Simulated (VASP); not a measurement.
# Li3TeH (Pm-3m) in VASP: settings compared

The runs below take Li3TeH through single point, with PBE, r2SCAN.

Everything below comes from runs of VASP 6.6.1. Logs are shortened: lines on timing, memory, paths and dates and some standing lists are left out, and cuts for length are marked.

## 1. The cell of the first run

The structure is cubic, space group Pm-3m (No. 221). The conventional cell has a = 4.275 Å, b = 4.275 Å, c = 4.275 Å, α = 90.00°, β = 90.00°, γ = 90.00°. Within 2.8 Å of Li (site symmetry 4/mmm) lie 2 H at 2.14 Å. Te (site symmetry m-3m) has 12 Li at 3.02 Å and 8 H at 3.70 Å within 4.0 Å. H (site symmetry m-3m) has 6 Li at 2.14 Å within 2.8 Å.

## 2. Single point, PBE (15.62 Å³/atom)

Input file INCAR:

```
PREC = Accurate
ENCUT = 750
EDIFF = 1E-6
ISMEAR = 0
SIGMA = 0.01
LREAL = False
LASPH = True
NELM = 120
ALGO = Normal
ISIF = 2
LWAVE = False
LCHARG = False
GGA = PE
NBANDS = 16
GGA_COMPAT = False
```

Input file KPOINTS:

```
Automatic mesh
0
Gamma
  6 6 6
```

Input file POSCAR:

```
Li3TeH
1.0
    4.2745040133      0.0000000000      0.0000000000
    0.0000000000      4.2745040133      0.0000000000
    0.0000000000      0.0000000000      4.2745040133
Li Te H
3 1 1
Direct
    0.5000000000      0.0000000000      0.5000000000
    0.0000000000      0.5000000000      0.5000000000
    0.5000000000      0.5000000000      0.0000000000
    0.0000000000      0.0000000000      0.0000000000
    0.5000000000      0.5000000000      0.5000000000
```

Potentials or basis: VASP PAW PBE potentials, release 64 (Li_sv, Te, H).

Launch:

```sh
$ cat potpaw_PBE.64/Li_sv/POTCAR potpaw_PBE.64/Te/POTCAR potpaw_PBE.64/H/POTCAR > POTCAR
$ mpirun -np 1 vasp_std > vasp.out
```

OUTCAR:

```text
PREC = Accurate
   ENCUT = 750
   EDIFF = 1E-6
   ISMEAR = 0
   LREAL = False
   LASPH = True
   NELM = 120
   ISIF = 2
   GGA = PE

 ion  position               nearest neighbor table
   1  0.500  0.000  0.500-   4 3.02   4 3.02   4 3.02   4 3.02
   2  0.000  0.500  0.500-   4 3.02   4 3.02   4 3.02   4 3.02
   3  0.500  0.500  0.000-   4 3.02   4 3.02   4 3.02   4 3.02
   4  0.000  0.000  0.000-   1 3.02   2 3.02   3 3.02   1 3.02   2 3.02   2 3.02   3 3.02   2 3.02
                             1 3.02   3 3.02   1 3.02   3 3.02
   5  0.500  0.500  0.500-

  LATTYP: Found a simple cubic cell.
 ALAT       =     4.2745040133

  Lattice vectors:

 A1 = (   4.2745040133,   0.0000000000,   0.0000000000)
 A2 = (   0.0000000000,   4.2745040133,   0.0000000000)
 A3 = (   0.0000000000,   0.0000000000,   4.2745040133)

Analysis of symmetry for initial positions (statically):
=====================================================================
 Subroutine PRICEL returns:
 Original cell was already a primitive cell.

 Routine SETGRP: Setting up the symmetry group for a
 simple cubic supercell.

 Subroutine GETGRP returns: Found 48 space group operations
 (whereof 48 operations were pure point group operations)
 out of a pool of 48 trial point group operations.

The static configuration has the point symmetry O_h .

Analysis of symmetry for dynamics (positions and initial velocities):
=====================================================================
 Subroutine PRICEL returns:
 Original cell was already a primitive cell.

 Routine SETGRP: Setting up the symmetry group for a
 simple cubic supercell.

 Subroutine GETGRP returns: Found 48 space group operations
 (whereof 48 operations were pure point group operations)
 out of a pool of 48 trial point group operations.

The dynamic configuration has the point symmetry O_h .

 Subroutine INISYM returns: Found 48 space group operations
 (whereof 48 operations are pure point group operations),
 and found     1 'primitive' translations

----------------------------------------------------------------------------------------

                                     Primitive cell

  volume of cell :      78.1011

  direct lattice vectors                    reciprocal lattice vectors
     4.274504013  0.000000000  0.000000000     0.233945271  0.000000000  0.000000000
     0.000000000  4.274504013  0.000000000     0.000000000  0.233945271  0.000000000
     0.000000000  0.000000000  4.274504013     0.000000000  0.000000000  0.233945271

  length of vectors
     4.274504013  4.274504013  4.274504013     0.233945271  0.233945271  0.233945271

  position of ions in fractional coordinates (direct lattice)
     0.500000000  0.000000000  0.500000000
     0.000000000  0.500000000  0.500000000
     0.500000000  0.500000000  0.000000000
     0.000000000  0.000000000  0.000000000
     0.500000000  0.500000000  0.500000000

  ion indices of the primitive-cell ions
   primitive index   ion index
                 1           1
                 2           2
                 3           3
                 4           4
                 5           5

----------------------------------------------------------------------------------------

 KPOINTS: Automatic mesh

Automatic generation of k-mesh.
 Grid dimensions read from file:
 generate k-points for:    6    6    6

 Generating k-lattice:

  Cartesian coordinates                     Fractional coordinates (reciprocal lattice)
     0.038990879  0.000000000  0.000000000     0.166666667  0.000000000  0.000000000
     0.000000000  0.038990879  0.000000000     0.000000000  0.166666667  0.000000000
     0.000000000  0.000000000  0.038990879     0.000000000  0.000000000  0.166666667

  Length of vectors
     0.038990879  0.038990879  0.038990879

  Shift w.r.t. Gamma in fractional coordinates (k-lattice)
     0.000000000  0.000000000  0.000000000

 Subroutine IBZKPT returns following result:
 ===========================================

 Found     20 irreducible k-points:

 Following reciprocal coordinates:
            Coordinates               Weight
  0.000000  0.000000  0.000000      1.000000
  0.166667  0.000000  0.000000      6.000000
  0.333333  0.000000  0.000000      6.000000
  0.500000  0.000000  0.000000      3.000000
  0.166667  0.166667  0.000000     12.000000
  0.333333  0.166667  0.000000     24.000000
[... 12 lines left out ...]
  0.500000  0.500000  0.333333      6.000000
  0.500000  0.500000  0.500000      1.000000
   k-points           NKPTS =     20   k-points in BZ     NKDIM =     20   number of bands    NBANDS=     16
   number of dos      NEDOS =    301   number of ions     NIONS =      5
   total plane-waves  NPLWV =  64000
   dimension x,y,z NGX =    40 NGY =   40 NGZ =   40
   dimension x,y,z NGXF=    80 NGYF=   80 NGZF=   80
   ions per type =               3   1   1
   NGX,Y,Z   is equivalent  to a cutoff of  15.56, 15.56, 15.56 a.u.
   NGXF,Y,Z  is equivalent  to a cutoff of  31.11, 31.11, 31.11 a.u.
 SYSTEM =  unknown system
   PREC   = accura    normal or accurate (medium, high low for compatibility)
   ISTART =      0    job   : 0-new  1-cont  2-samecut
   ICHARG =      2    charge: 1-file 2-atom 10-const
   ISPIN  =      1    spin polarized calculation?
   LNONCOLLINEAR =      F non collinear calculations
   LSORBIT =      F    spin-orbit coupling
   LASPH  =      T    aspherical Exc in radial PAW
   ENCUT  =  750.0 eV  55.12 Ry    7.42 a.u.   9.54  9.54  9.54*2*pi/ulx,y,z
   NELM   =    120;   NELMIN=  2; NELMDL= -5     # of ELM steps
   EDIFF  = 0.1E-05   stopping-criterion for ELM
   LREAL  =      F    real-space projection
   EDIFFG = 0.1E-04   stopping-criterion for IOM
   NSW    =      0    number of steps for IOM
   IBRION =     -1    ionic relax: 0-MD 1-quasi-New 2-CG
   NFREE  =      0    steps in history (QN), initial steepest desc. (CG)
   ISIF   =      2    stress and relaxation
   ISYM   =      2    0-nonsym 1-usesym 2-fastsym
   POTIM  = 0.5000    time-step for ionic-motion
   TEBEG  =    0.0;   TEEND  =   0.0 temperature during run
   PSTRESS=    0.0 pullay stress
   NELECT =      16.0000    total number of electrons
   NUPDOWN=      -1.0000    fix difference up-down
   EMIN   =  10.00;   EMAX   =-10.00  energy-range for DOS
   EFERMI =   0.00;   METHOD = LEGACY
   ISMEAR =     0;   SIGMA  =   0.01  broadening in eV -4-tet -1-fermi 0-gaus
   EFERMI_NEDOS =   21; number of points for ismear=-14 and -15
   IALGO  =     38    algorithm
   IMIX   =      4    mixing-type and parameters
     AMIX     =   0.40;   BMIX     =  1.00
     AMIX_MAG =   1.60;   BMIX_MAG =  1.00
  volume/ion in A,a.u.               =      15.62       105.41
  Fermi-wavevector in a.u.,A,eV,Ry     =   0.965078  1.823733 12.672134  0.931376
  Thomas-Fermi vector in A             =   2.094764
   LORBIT       =      0    0 simple, 1 ext, 2 COOP (PROOUT), +10 PAW based schemes
   GGA     = PE    functional components
   LHFCALC =     F    Hartree Fock is set to
   AEXX    =    0.0000 exact exchange contribution
   IVDW    =     0    specifies the selected vdW correction
   LEPSILON=     F    determine dielectric tensor
   LRPA    =     F    only Hartree local field effects (RPA)
 non-spin polarized calculation
 Gauss-broadening in eV      SIGMA  =   0.01
  energy-cutoff  :      750.00
  volume of cell :       78.10
 maximum number of plane-waves:      3743
 NGX is ok and might be reduce to    40

 number of electron      16.0000008 magnetization

 Free energy of the ion-electron system (eV)
  ---------------------------------------------------
  ext. energy  EPLUGINS =         0.00000000
  ---------------------------------------------------
  free energy    TOTEN  =       -16.09608573 eV

  energy without entropy =      -16.09608573  energy(sigma->0) =      -16.09608573

 E-fermi :   3.1356     XC(G=0):  -8.5515

 val. band max:        2.9841496013   @ k =   0.5000   0.5000   0.0000
 cond. band min:       5.8742049592   @ k =   0.5000   0.5000   0.5000
 fundamental gap:      2.8900553579
 Fermi energy:         3.1355920309

 k-point     1 :       0.0000    0.0000    0.0000
  band No.  band energies     occupation
      1     -42.8828      2.00000
      2     -42.8618      2.00000
      3     -42.8618      2.00000
      4      -7.4738      2.00000
      5       0.1646      2.00000
      6       1.7143      2.00000
[... 8 lines left out ...]
     15      11.6565      0.00000
     16      11.6565      0.00000

 k-point     2 :       0.1667    0.0000    0.0000
  band No.  band energies     occupation
      1     -42.8815      2.00000
      2     -42.8630      2.00000
      3     -42.8618      2.00000
      4      -7.3995      2.00000
      5      -0.3631      2.00000
      6       1.8554      2.00000
[... 8 lines left out ...]
     15      11.0104      0.00000
     16      11.0104      0.00000

 k-point     3 :       0.3333    0.0000    0.0000
  band No.  band energies     occupation
      1     -42.8783      2.00000
      2     -42.8661      2.00000
      3     -42.8618      2.00000
      4      -7.2372      2.00000
      5      -1.1921      2.00000
      6       2.0531      2.00000
[... 8 lines left out ...]
     15      11.3059      0.00000
     16      11.8975      0.00000

 k-point     4 :       0.5000    0.0000    0.0000
  band No.  band energies     occupation
      1     -42.8757      2.00000
      2     -42.8686      2.00000
      3     -42.8617      2.00000
      4      -7.1478      2.00000
      5      -1.5516      2.00000
      6       2.1455      2.00000
[... 8 lines left out ...]
     15      11.9697      0.00000
     16      13.3141      0.00000
[... 248 lines left out ...]
 k-point    18 :       0.5000    0.3333    0.3333
  band No.  band energies     occupation
      1     -42.8703      2.00000
      2     -42.8685      2.00000
      3     -42.8668      2.00000
      4      -6.6539      2.00000
      5      -0.6136      2.00000
      6       0.3724      2.00000
[... 8 lines left out ...]
     15      13.2143      0.00000
     16      14.1168      0.00000

 k-point    19 :       0.5000    0.5000    0.3333
  band No.  band energies     occupation
      1     -42.8685      2.00000
      2     -42.8685      2.00000
      3     -42.8685      2.00000
      4      -6.5565      2.00000
      5      -0.3790      2.00000
      6       0.1433      2.00000
[... 8 lines left out ...]
     15      12.4907      0.00000
     16      14.9344      0.00000

 k-point    20 :       0.5000    0.5000    0.5000
  band No.  band energies     occupation
      1     -42.8685      2.00000
      2     -42.8685      2.00000
      3     -42.8685      2.00000
      4      -6.4552      2.00000
      5      -0.3528      2.00000
      6       0.2164      2.00000
[... 8 lines left out ...]
     15      13.3945      0.00000
     16      15.8703      0.00000

------------------------ aborting loop because EDIFF is reached ----------------------------------------

  FORCE on cell =-STRESS in cart. coord.  units (eV):
  Direction    XX          YY          ZZ          XY          YZ          ZX
  --------------------------------------------------------------------------------------
  -------------------------------------------------------------------------------------
  Total       -0.9041315     -0.9041315     -0.9041315     -0.0000000     -0.0000000     -0.0000000
  in kB      -18.5474842    -18.5474842    -18.5474842     -0.0000000     -0.0000000     -0.0000000
  external PRESSURE =     -18.5474842 kB  Pullay stress =       0.0000000 kB

 VOLUME and BASIS-vectors are now :
 -----------------------------------------------------------------------------
  energy-cutoff  :      750.00
  volume of cell :       78.10
      direct lattice vectors                 reciprocal lattice vectors
     4.274504013  0.000000000  0.000000000     0.233945271  0.000000000  0.000000000
     0.000000000  4.274504013  0.000000000     0.000000000  0.233945271  0.000000000
     0.000000000  0.000000000  4.274504013     0.000000000  0.000000000  0.233945271

 POSITION                                       TOTAL-FORCE (eV/Angst)
 -----------------------------------------------------------------------------------
      2.13725      0.00000      2.13725         0.000000      0.000000      0.000000
      0.00000      2.13725      2.13725         0.000000      0.000000      0.000000
      2.13725      2.13725      0.00000         0.000000      0.000000      0.000000
      0.00000      0.00000      0.00000         0.000000      0.000000      0.000000
      2.13725      2.13725      2.13725         0.000000      0.000000      0.000000
 -----------------------------------------------------------------------------------
    total drift:                                0.000000      0.000000     -0.000000

  FREE ENERGIE OF THE ION-ELECTRON SYSTEM (eV)
  ---------------------------------------------------
  free  energy   TOTEN  =       -16.0960857265 eV

  energy  without entropy=      -16.0960857265  energy(sigma->0) =      -16.09608573
```

Run time: 39 s. Hardware: 1 thread of Intel Xeon (Emerald Rapids), shared host; peak memory 0.26 GiB.

What came out:

```yaml
Free_energy: -16.0961 eV
Pressure: -1.9 GPa
Band_gap_on_the_k_mesh: 2.89 eV (least direct gap 3.46 eV)
```

Levels at points of the mesh, in eV from the valence-band top:
| k point | band 5 | band 6 | band 7 | band 8 | band 9 | band 10 | band 11 | band 12 |
| --- | --- | --- | --- | --- | --- | --- | --- | --- |
| (0.00, 0.00, 0.00) | -2.82 | -1.27 | -1.27 | -1.27 | 4.31 | 4.31 | 6.02 | 6.02 |
| (0.50, 0.00, 0.00) | -4.54 | -0.84 | -0.56 | -0.56 | 2.90 | 3.50 | 3.50 | 4.02 |
| (0.50, 0.50, 0.00) | -3.44 | -3.04 | -3.04 | 0.00 | 3.64 | 5.31 | 5.31 | 5.62 |
| (0.50, 0.50, 0.50) | -3.34 | -2.77 | -2.77 | -2.77 | 2.89 | 2.89 | 2.89 | 9.67 |

Caveat: spin-orbit coupling is left out, which moves the levels of the heavy elements. A k mesh can miss the band edges.

## 3. Single point, r2SCAN (13.91 Å³/atom)

This run uses another cell than the first one, of 13.91 Å³/atom.

POSCAR, as its differences from that of step 2:

```diff
@@ -2,5 +2,5 @@
 1.0
-    4.2745040133      0.0000000000      0.0000000000
-    0.0000000000      4.2745040133      0.0000000000
-    0.0000000000      0.0000000000      4.2745040133
+    4.1124380765      0.0000000000      0.0000000000
+    0.0000000000      4.1124380765      0.0000000000
+    0.0000000000      0.0000000000      4.1124380765
 Li Te H
```

Input file INCAR.step1:

```
SYSTEM = Li3TeH
  ALGO = Normal
  EDIFF = 1E-5
  ENCUT = 830
  GGA = PE
  GGA_COMPAT = .False.
  ISMEAR = 0
  LASPH = .True.
  LCHARG = .False.
  LREAL = .False.
  LWAVE = .True.
  NBANDS = 16
  NELM = 120
  PREC = Accurate
  SIGMA = 0.01
```

Input file INCAR.step2:

```
SYSTEM = Li3TeH
  ALGO = Normal
  EDIFF = 1E-6
  ENCUT = 830
  GGA_COMPAT = .False.
  ISIF = 2
  ISMEAR = 0
  ISTART = 1
  LASPH = .True.
  LCHARG = .False.
  LMIXTAU = .True.
  LREAL = .False.
  LWAVE = .False.
  METAGGA = R2SCAN
  NBANDS = 16
  NELM = 120
  PREC = Accurate
  SIGMA = 0.01
```

Input file KPOINTS:

```
k-points
0
Gamma
  6 6 6
  0 0 0
```

Potentials or basis: VASP PAW PBE potentials, release 64 (Li_sv, Te, H).

Launch:

```sh
$ cat potpaw_PBE.64/Li_sv/POTCAR potpaw_PBE.64/Te/POTCAR potpaw_PBE.64/H/POTCAR > POTCAR
$ cp INCAR.step1 INCAR
$ mpirun -np 1 vasp_std > vasp.out
$ cp INCAR.step2 INCAR
$ mpirun -np 1 vasp_std > vasp.out
```

OUTCAR:

```text
SYSTEM = Li3TeH
   EDIFF = 1E-6
   ENCUT = 830
   ISIF = 2
   ISMEAR = 0
   ISTART = 1
   LASPH = .True.
   LREAL = .False.
   METAGGA = R2SCAN
   NELM = 120
   PREC = Accurate

 ion  position               nearest neighbor table
   1  0.500  0.000  0.500-   4 2.91   4 2.91   4 2.91   4 2.91
   2  0.000  0.500  0.500-   4 2.91   4 2.91   4 2.91   4 2.91
   3  0.500  0.500  0.000-   4 2.91   4 2.91   4 2.91   4 2.91
   4  0.000  0.000  0.000-   1 2.91   2 2.91   3 2.91   1 2.91   2 2.91   2 2.91   3 2.91   2 2.91
                             1 2.91   3 2.91   1 2.91   3 2.91
   5  0.500  0.500  0.500-

  LATTYP: Found a simple cubic cell.
 ALAT       =     4.1124380765

  Lattice vectors:

 A1 = (   4.1124380765,   0.0000000000,   0.0000000000)
 A2 = (   0.0000000000,   4.1124380765,   0.0000000000)
 A3 = (   0.0000000000,   0.0000000000,   4.1124380765)

Analysis of symmetry for initial positions (statically):
=====================================================================
 Subroutine PRICEL returns:
 Original cell was already a primitive cell.
[... 175 lines left out ...]
 cond. band min:       7.2418354108   @ k =   0.5000   0.5000   0.5000
 fundamental gap:      3.5295675211
 Fermi energy:         3.7850957479

 k-point     1 :       0.0000    0.0000    0.0000
  band No.  band energies     occupation
      1     -43.6424      2.00000
      2     -43.6107      2.00000
      3     -43.6107      2.00000
      4      -7.5468      2.00000
      5       0.7583      2.00000
      6       2.2049      2.00000
[... 357 lines left out ...]
      3     -43.6207      2.00000
      4      -6.1344      2.00000
      5      -0.1329      2.00000
      6       0.4228      2.00000
[... 8 lines left out ...]
     15      15.8352      0.00000
     16      18.5848      0.00000

------------------------ aborting loop because EDIFF is reached ----------------------------------------

  FORCE on cell =-STRESS in cart. coord.  units (eV):
  Direction    XX          YY          ZZ          XY          YZ          ZX
  --------------------------------------------------------------------------------------
  -------------------------------------------------------------------------------------
  Total        0.9233176      0.9233176      0.9233176     -0.0000000     -0.0000000      0.0000000
  in kB       21.2698097     21.2698097     21.2698097     -0.0000000     -0.0000000      0.0000000
  external PRESSURE =      21.2698097 kB  Pullay stress =       0.0000000 kB

 VOLUME and BASIS-vectors are now :
 -----------------------------------------------------------------------------
  energy-cutoff  :      830.00
  volume of cell :       69.55
      direct lattice vectors                 reciprocal lattice vectors
     4.112438077  0.000000000  0.000000000     0.243164756  0.000000000  0.000000000
     0.000000000  4.112438077  0.000000000     0.000000000  0.243164756  0.000000000
     0.000000000  0.000000000  4.112438077     0.000000000  0.000000000  0.243164756

 POSITION                                       TOTAL-FORCE (eV/Angst)
 -----------------------------------------------------------------------------------
      2.05622      0.00000      2.05622         0.000000      0.000000      0.000000
      0.00000      2.05622      2.05622         0.000000      0.000000      0.000000
      2.05622      2.05622      0.00000         0.000000      0.000000      0.000000
      0.00000      0.00000      0.00000         0.000000      0.000000      0.000000
      2.05622      2.05622      2.05622         0.000000      0.000000      0.000000
 -----------------------------------------------------------------------------------
    total drift:                                0.000000      0.000000     -0.000000

  FREE ENERGIE OF THE ION-ELECTRON SYSTEM (eV)
  ---------------------------------------------------
  free  energy   TOTEN  =       -40.4853806994 eV

  energy  without entropy=      -40.4853806994  energy(sigma->0) =      -40.48538070
```

It took 5.1 min on 1 thread of Intel Xeon 8481C, shared host; peak memory 0.29 GiB.

Results:

- Free energy: -40.4854 eV
- Pressure: 2.1 GPa
- Band gap on the k mesh: 3.53 eV (least direct gap 4.48 eV)

Caveat: the PAW data sets were made with another functional, which shifts forces and pressure a little; spin-orbit coupling is left out, which moves the levels of the heavy elements. A k mesh can miss the band edges.

(Part 1 of 2 ends here.)
